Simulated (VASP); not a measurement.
## NaZn11S12 (a cell with a defect): electric field gradients with PBE

System: NaZn11S12 (a cell with a defect).

```
CELL_PARAMETERS angstrom
5.73405 3.31056 0.00000
-5.73405 3.31056 0.00000
0.00000 0.00000 12.52000
ATOMIC_POSITIONS crystal
Na 0.00000 0.00000 0.00000
Zn 0.33333 0.66667 0.00000
Zn 0.66667 0.33333 0.00000
Zn 0.00000 0.00000 0.50000
Zn 0.33333 0.66667 0.50000
Zn 0.66667 0.33333 0.50000
Zn 0.33333 0.33333 0.25000
Zn 0.66667 0.00000 0.25000
Zn 0.00000 0.66667 0.25000
Zn 0.33333 0.00000 0.75000
Zn 0.66667 0.66667 0.75000
Zn 0.00000 0.33333 0.75000
S 0.00000 0.00000 0.18750
S 0.33333 0.66667 0.18750
S 0.66667 0.33333 0.18750
S 0.00000 0.00000 0.68750
S 0.33333 0.66667 0.68750
S 0.66667 0.33333 0.68750
S 0.33333 0.33333 0.43750
S 0.66667 0.00000 0.43750
S 0.00000 0.66667 0.43750
S 0.33333 0.00000 0.93750
S 0.66667 0.66667 0.93750
S 0.00000 0.33333 0.93750
```

```json
{
  "Program": "VASP 6.6.1",
  "Task": "electric field gradients",
  "Functional": "PBE",
  "Potentials or basis": "VASP PAW PBE potentials, release 64 (Na_pv, Zn, S)",
  "Cutoff": "520 eV",
  "k mesh": "3 × 3 × 2",
  "Occupations": "fermi-dirac, width 0.01 eV",
  "Spin": "no spin polarisation",
  "Dipole correction": "no",
  "Charge": "-1",
  "Further INCAR settings": "LREAL = Auto; ALGO = Normal; EDIFF = 1e-08; NBANDS = 124; NELECT = 212.0"
}
```

- Largest force: 1.914 eV/Å
- Largest electric field gradient by atom: Na +2.2; Zn +17.5, -2.1, -2.7, -9.0, -13.3 (each value once); S -87.6, -5.9, +4.1, +3.2, -7.8, -92.6 (each value once) V/Å²

Forces in eV/Å, atoms in the order of the input:
```
Na   0.000  0.000 -0.041
Zn   0.000  0.000 -0.596
Zn   0.000  0.000 -0.596
Zn   0.000  0.000  0.103
Zn   0.000  0.000  0.188
Zn   0.000  0.000  0.188
Zn   0.000 -0.271 -0.200
Zn   0.235  0.135 -0.200
Zn  -0.235  0.135 -0.200
Zn   0.096  0.056  0.606
Zn   0.000 -0.111  0.606
Zn  -0.096  0.056  0.606
S    0.000  0.000  1.914
S    0.000  0.000  0.202
S    0.000  0.000  0.202
S    0.000  0.000 -0.311
S    0.000  0.000 -0.384
S    0.000  0.000 -0.384
S    0.000  0.053  0.102
S   -0.046 -0.027  0.102
S    0.046 -0.027  0.102
S    1.491  0.861 -0.670
S    0.000 -1.722 -0.670
S   -1.491  0.861 -0.670
```

Levels at points of the mesh, in eV from the Fermi level:
```csv
k point,band 104,band 105,band 106,band 107,band 108,band 109
"(0.00, 0.00, 0.00)",-0.63,-0.25,-0.25,1.53,2.36,2.72
"(0.00, 0.00, 0.50)",-0.93,-0.27,-0.27,2.12,2.39,2.46
```

Electric field gradients, principal values (V/Å²):
| atom | least | middle | greatest (by size) |
| --- | --- | --- | --- |
| 1 Na | -1.097 | -1.101 | 2.198 |
| 2 Zn | -8.725 | -8.729 | 17.454 |
| 3 Zn | -8.725 | -8.729 | 17.454 |
| 4 Zn | 1.037 | 1.054 | -2.092 |
| 5 Zn | 1.336 | 1.340 | -2.676 |
| 6 Zn | 1.336 | 1.340 | -2.676 |
| 7 Zn | 1.918 | 7.098 | -9.016 |
| 8 Zn | 1.915 | 7.102 | -9.017 |
| 9 Zn | 1.915 | 7.102 | -9.017 |
| 10 Zn | 5.741 | 7.585 | -13.326 |
| 11 Zn | 5.741 | 7.588 | -13.329 |
| 12 Zn | 5.741 | 7.585 | -13.326 |
| 13 S | 43.779 | 43.781 | -87.560 |
| 14 S | 2.946 | 2.946 | -5.893 |
| 15 S | 2.946 | 2.946 | -5.893 |
| 16 S | -2.029 | -2.032 | 4.061 |
| 17 S | -1.581 | -1.581 | 3.161 |
| 18 S | -1.581 | -1.581 | 3.161 |
| 19 S | 3.676 | 4.162 | -7.838 |
| 20 S | 3.676 | 4.162 | -7.838 |
| 21 S | 3.676 | 4.162 | -7.838 |
| 22 S | 30.549 | 62.094 | -92.643 |
| 23 S | 30.548 | 62.094 | -92.643 |
| 24 S | 30.549 | 62.094 | -92.643 |

Wall time 16 min on 1 thread of Intel(R) Xeon(R) Processor (Emerald Rapids), with other jobs on the host, peak memory 0.65 GiB.

Caveat: the cell carries a net charge on a neutralising background, which shifts energy and pressure; the cell is charged against a uniform background, so pressure and absolute levels hang on convention; without QUAD_EFG the Cq values of the log hold for a quadrupole moment of 1 mb, not for the nuclei.
